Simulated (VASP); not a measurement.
# MoS2 (n.a) in VASP: single point with PBEsol

Aim: the single point of MoS2 (n.a) with PBEsol.

Program: VASP 6.6.1. These are calculated values, not measurements. Logs are shortened: lines on timing, memory, paths and dates and some standing lists are left out, and cuts for length are marked.

## (1) The cell of the first run

The cell holds a slab with vacuum, 3 atoms: a = 3.172 Å, b = 3.172 Å, c = 24.920 Å, α = 90.00°, β = 90.00°, γ = 120.00°.

## (2) Single point, PBEsol

INCAR reads:

```
SYSTEM = MoS2
ALGO     = Normal         ! electronic algorithm
DIPOL    = 0.5 0.5 0.372
EDIFF    = 1E-6           ! SCF threshold, eV
ENCUT    = 400            ! plane-wave cutoff, eV
GGA      = PS             ! functional
GGA_COMPAT= .FALSE.      
IDIPOL   = 3            
ISIF     = 2              ! what is computed and relaxed
ISMEAR   = 0              ! smearing method
LASPH    = .TRUE.         ! aspherical terms in the spheres
LCHARG   = .FALSE.        ! write CHGCAR
LDIPOL   = .TRUE.       
LREAL    = .FALSE.        ! projectors in reciprocal space
LWAVE    = .FALSE.        ! write WAVECAR
NBANDS   = 20             ! bands
NELM     = 120            ! most SCF steps
NELMDL   = -8           
PREC     = Accurate       ! precision mode
SIGMA    = 0.04           ! smearing width, eV
```

KPOINTS reads:

```
k-points
0
G
  12 12 1
  0 0 0
```

POSCAR reads:

```
MoS2
1.0
    3.1717863436      0.0000000000      0.0000000000
   -1.5858931718      2.7468475489      0.0000000000
    0.0000000000      0.0000000000     24.9200000000
S Mo
2 1
Direct
    0.6666666667      0.3333333333      0.3101691279
    0.6666666667      0.3333333333      0.4344414898
    0.3333333333      0.6666666667      0.3722758817
```

Potentials or basis: VASP PAW PBE potentials, release 64 (S, Mo_sv).

Launch:

```
cat potpaw_PBE.64/S/POTCAR potpaw_PBE.64/Mo_sv/POTCAR > POTCAR
mpirun -np 1 vasp_std > vasp.out
```

OUTCAR:

```text
SYSTEM = MoS2
   EDIFF = 1E-6
   ENCUT = 400
   GGA = PS
   ISIF = 2
   ISMEAR = 0
   LASPH = .TRUE.
   LREAL = .FALSE.
   NELM = 120
   NELMDL = -8
   PREC = Accurate

 ion  position               nearest neighbor table
   1  0.667  0.333  0.310-   3 2.40   3 2.40   3 2.40
   2  0.667  0.333  0.434-   3 2.40   3 2.40   3 2.40
   3  0.333  0.667  0.372-   1 2.40   1 2.40   1 2.40   2 2.40   2 2.40   2 2.40

  LATTYP: Found a hexagonal cell.
 ALAT       =     3.1717863436
 C/A-ratio  =     7.8567713271

  Lattice vectors:

 A1 = (   3.1717863436,   0.0000000000,   0.0000000000)
 A2 = (  -1.5858931718,   2.7468475489,   0.0000000000)
 A3 = (   0.0000000000,   0.0000000000,  24.9200000000)

Analysis of symmetry for initial positions (statically):
=====================================================================
 Subroutine PRICEL returns:
 Original cell was already a primitive cell.

 Routine SETGRP: Setting up the symmetry group for a
 hexagonal supercell.

 Subroutine GETGRP returns: Found  6 space group operations
 (whereof  6 operations were pure point group operations)
 out of a pool of 24 trial point group operations.

The static configuration has the point symmetry C_3v.

Analysis of symmetry for dynamics (positions and initial velocities):
=====================================================================
 Subroutine PRICEL returns:
 Original cell was already a primitive cell.

 Routine SETGRP: Setting up the symmetry group for a
 hexagonal supercell.

 Subroutine GETGRP returns: Found  6 space group operations
 (whereof  6 operations were pure point group operations)
 out of a pool of 24 trial point group operations.

The dynamic configuration has the point symmetry C_3v.

 Subroutine INISYM returns: Found  6 space group operations
 (whereof  6 operations are pure point group operations),
 and found     1 'primitive' translations

----------------------------------------------------------------------------------------

                                     Primitive cell

  volume of cell :     217.1133

  direct lattice vectors                    reciprocal lattice vectors
     3.171786344  0.000000000  0.000000000     0.315279748  0.182026848  0.000000000
    -1.585893172  2.746847549  0.000000000     0.000000000  0.364053695  0.000000000
     0.000000000  0.000000000 24.920000000     0.000000000  0.000000000  0.040128411

  length of vectors
     3.171786344  3.171786344 24.920000000     0.364053695  0.364053695  0.040128411

  position of ions in fractional coordinates (direct lattice)
     0.666666667  0.333333333  0.310169128
     0.666666667  0.333333333  0.434441490
     0.333333333  0.666666667  0.372275882

  ion indices of the primitive-cell ions
   primitive index   ion index
                 1           1
                 2           2
                 3           3

----------------------------------------------------------------------------------------

 KPOINTS: k-points

Automatic generation of k-mesh.
 Grid dimensions read from file:
 generate k-points for:   12   12    1

 Generating k-lattice:

  Cartesian coordinates                     Fractional coordinates (reciprocal lattice)
     0.026273312  0.015168904  0.000000000     0.083333333  0.000000000  0.000000000
     0.000000000  0.030337808  0.000000000     0.000000000  0.083333333  0.000000000
     0.000000000  0.000000000  0.040128411     0.000000000  0.000000000  1.000000000

  Length of vectors
     0.030337808  0.030337808  0.040128411

  Shift w.r.t. Gamma in fractional coordinates (k-lattice)
     0.000000000  0.000000000  0.000000000

 Subroutine IBZKPT returns following result:
 ===========================================

 Found     19 irreducible k-points:

 Following reciprocal coordinates:
            Coordinates               Weight
  0.000000  0.000000  0.000000      1.000000
  0.083333 -0.000000  0.000000      6.000000
  0.166667 -0.000000  0.000000      6.000000
  0.250000 -0.000000  0.000000      6.000000
  0.333333 -0.000000  0.000000      6.000000
  0.416667 -0.000000  0.000000      6.000000
[... 11 lines left out ...]
  0.333333  0.250000  0.000000     12.000000
  0.333333  0.333333  0.000000      2.000000
   k-points           NKPTS =     19   k-points in BZ     NKDIM =     19   number of bands    NBANDS=     20
   number of dos      NEDOS =    301   number of ions     NIONS =      3
   total plane-waves  NPLWV =  96768
   dimension x,y,z NGX =    24 NGY =   24 NGZ =  168
   dimension x,y,z NGXF=    48 NGYF=   48 NGZF=  336
   ions per type =               2   1
   NGX,Y,Z   is equivalent  to a cutoff of  12.58, 12.58, 11.21 a.u.
   NGXF,Y,Z  is equivalent  to a cutoff of  25.16, 25.16, 22.42 a.u.
 SYSTEM =  MoS2
   PREC   = accura    normal or accurate (medium, high low for compatibility)
   ISTART =      0    job   : 0-new  1-cont  2-samecut
   ICHARG =      2    charge: 1-file 2-atom 10-const
   ISPIN  =      1    spin polarized calculation?
   LNONCOLLINEAR =      F non collinear calculations
   LSORBIT =      F    spin-orbit coupling
   LASPH  =      T    aspherical Exc in radial PAW
   ENCUT  =  400.0 eV  29.40 Ry    5.42 a.u.   5.17  5.17 40.64*2*pi/ulx,y,z
   NELM   =    120;   NELMIN=  2; NELMDL= -8     # of ELM steps
   EDIFF  = 0.1E-05   stopping-criterion for ELM
   LREAL  =      F    real-space projection
   EDIFFG = 0.1E-04   stopping-criterion for IOM
   NSW    =      0    number of steps for IOM
   IBRION =     -1    ionic relax: 0-MD 1-quasi-New 2-CG
   NFREE  =      0    steps in history (QN), initial steepest desc. (CG)
   ISIF   =      2    stress and relaxation
   ISYM   =      2    0-nonsym 1-usesym 2-fastsym
   POTIM  = 0.5000    time-step for ionic-motion
   TEBEG  =    0.0;   TEEND  =   0.0 temperature during run
   PSTRESS=    0.0 pullay stress
   NELECT =      26.0000    total number of electrons
   NUPDOWN=      -1.0000    fix difference up-down
   EMIN   =  10.00;   EMAX   =-10.00  energy-range for DOS
   EFERMI =   0.00;   METHOD = LEGACY
   ISMEAR =     0;   SIGMA  =   0.04  broadening in eV -4-tet -1-fermi 0-gaus
   EFERMI_NEDOS =   21; number of points for ismear=-14 and -15
   IALGO  =     38    algorithm
   IMIX   =      4    mixing-type and parameters
     AMIX     =   0.40;   BMIX     =  1.00
     AMIX_MAG =   1.60;   BMIX_MAG =  1.00
  volume/ion in A,a.u.               =      72.37       488.38
  Fermi-wavevector in a.u.,A,eV,Ry     =   0.806932  1.524881  8.859294  0.651140
  Thomas-Fermi vector in A             =   1.915457
   LORBIT       =      0    0 simple, 1 ext, 2 COOP (PROOUT), +10 PAW based schemes
   GGA     = PS    functional components
   LHFCALC =     F    Hartree Fock is set to
   AEXX    =    0.0000 exact exchange contribution
   IVDW    =     0    specifies the selected vdW correction
   LEPSILON=     F    determine dielectric tensor
   LRPA    =     F    only Hartree local field effects (RPA)
 non-spin polarized calculation
 Gauss-broadening in eV      SIGMA  =   0.04
  energy-cutoff  :      400.00
  volume of cell :      217.11
 maximum number of plane-waves:      3981
 NGX is ok and might be reduce to    24
   NGX = 11   NGY = 11   NGZ = 81

 dipolmoment           0.000000      0.000000      0.000008 electrons x Angstroem

 number of electron      25.9999995 magnetization

 dipolmoment           0.000000      0.000000     -0.000056 electrons x Angstroem

 Free energy of the ion-electron system (eV)
  ---------------------------------------------------
  ext. energy  EPLUGINS =         0.00000000
  ---------------------------------------------------
  free energy    TOTEN  =       -23.41429293 eV

  energy without entropy =      -23.41429293  energy(sigma->0) =      -23.41429293

 E-fermi :  -2.5001     XC(G=0):  -3.0916

 val. band max:       -2.8005702473   @ k =   0.0000   0.0000   0.0000
 cond. band min:      -1.1564595382   @ k =   0.3333   0.3333   0.0000
 fundamental gap:      1.6441107091
 Fermi energy:        -2.5000836984

 k-point     1 :       0.0000    0.0000    0.0000
  band No.  band energies     occupation
      1     -63.5581      2.00000
      2     -37.7512      2.00000
      3     -37.5268      2.00000
      4     -37.5268      2.00000
      5     -16.9696      2.00000
      6     -15.5949      2.00000
[... 12 lines left out ...]
     19       2.8609      0.00000
     20       3.2495      0.00000

 k-point     2 :       0.0833   -0.0000    0.0000
  band No.  band energies     occupation
      1     -63.5554      2.00000
      2     -37.7459      2.00000
      3     -37.5538      2.00000
      4     -37.5329      2.00000
      5     -16.8640      2.00000
      6     -15.5530      2.00000
[... 12 lines left out ...]
     19       2.9974      0.00000
     20       3.4437      0.00000

 k-point     3 :       0.1667   -0.0000    0.0000
  band No.  band energies     occupation
      1     -63.5481      2.00000
      2     -37.7313      2.00000
      3     -37.6272      2.00000
      4     -37.5495      2.00000
      5     -16.5639      2.00000
      6     -15.4340      2.00000
[... 12 lines left out ...]
     19       3.3961      0.00000
     20       3.8707      0.00000

 k-point     4 :       0.2500   -0.0000    0.0000
  band No.  band energies     occupation
      1     -63.5381      2.00000
      2     -37.7265      2.00000
      3     -37.7115      2.00000
      4     -37.5725      2.00000
      5     -16.1198      2.00000
      6     -15.2594      2.00000
[... 314 lines left out ...]
 k-point    18 :       0.3333    0.2500    0.0000
  band No.  band energies     occupation
      1     -63.5144      2.00000
      2     -37.8529      2.00000
      3     -37.7318      2.00000
      4     -37.6642      2.00000
      5     -14.8436      2.00000
      6     -14.7305      2.00000
[... 12 lines left out ...]
     19       5.4207      0.00000
     20       6.5230      0.00000

 k-point    19 :       0.3333    0.3333    0.0000
  band No.  band energies     occupation
      1     -63.5130      2.00000
      2     -37.8239      2.00000
      3     -37.7770      2.00000
      4     -37.6614      2.00000
      5     -14.7628      2.00000
      6     -14.6890      2.00000
[... 12 lines left out ...]
     19       4.8198      0.00000
     20       6.8190      0.00000

------------------------ aborting loop because EDIFF is reached ----------------------------------------

 vacuum level on the upper side and lower side of the slab       (xc-potential included)        -0.012        -0.010

  FORCE on cell =-STRESS in cart. coord.  units (eV):
  Direction    XX          YY          ZZ          XY          YZ          ZX
  --------------------------------------------------------------------------------------
  -------------------------------------------------------------------------------------
  Total       -1.0078009     -1.0078009     -0.1425351     -0.0000000      0.0000000      0.0000000
  in kB       -7.4370175     -7.4370175     -1.0518307     -0.0000000      0.0000000      0.0000000
  external PRESSURE =      -5.3086219 kB  Pullay stress =       0.0000000 kB

 VOLUME and BASIS-vectors are now :
 -----------------------------------------------------------------------------
  energy-cutoff  :      400.00
  volume of cell :      217.11
      direct lattice vectors                 reciprocal lattice vectors
     3.171786344  0.000000000  0.000000000     0.315279748  0.182026848  0.000000000
    -1.585893172  2.746847549  0.000000000     0.000000000  0.364053695  0.000000000
     0.000000000  0.000000000 24.920000000     0.000000000  0.000000000  0.040128411

 POSITION                                       TOTAL-FORCE (eV/Angst)
 -----------------------------------------------------------------------------------
      1.58589      0.91562      7.72941         0.000000     -0.000000     -0.001500
      1.58589      0.91562     10.82628         0.000000     -0.000000     -0.021335
     -0.00000      1.83123      9.27711        -0.000000      0.000000      0.022835
 -----------------------------------------------------------------------------------
    total drift:                                0.000000     -0.000000      0.000612

  FREE ENERGIE OF THE ION-ELECTRON SYSTEM (eV)
  ---------------------------------------------------
  free  energy   TOTEN  =       -23.4142929310 eV

  energy  without entropy=      -23.4142929310  energy(sigma->0) =      -23.41429293

 vacuum level on the upper side and lower side of the slab         3.123         3.124
```

Run time: 3.1 min. Hardware: 1 thread of Intel Xeon 8259CL, shared host; peak memory 0.29 GiB.

What came out:

- Free energy: -23.4143 eV
- Largest force: 0.023 eV/Å
- Band gap on the k mesh: 1.64 eV, indirect (least direct gap 1.70 eV)

Forces on the atoms (eV/Å):
```
S    0.000  0.000 -0.002
S    0.000  0.000 -0.021
Mo   0.000  0.000  0.023
```

Levels at points of the mesh, in eV from the valence-band top:
```
           k point  band 10  band 11  band 12  band 13  band 14  band 15  band 16  band 17
(0.00, 0.00, 0.00)    -1.78    -1.56    -1.56     0.00     2.79     2.79     3.09     3.09
(0.50, 0.00, 0.00)    -3.25    -1.88    -1.00    -0.67     2.26     2.79     3.90     4.41
```

Caveat: the PAW data sets were made with another functional, which shifts forces and pressure a little.
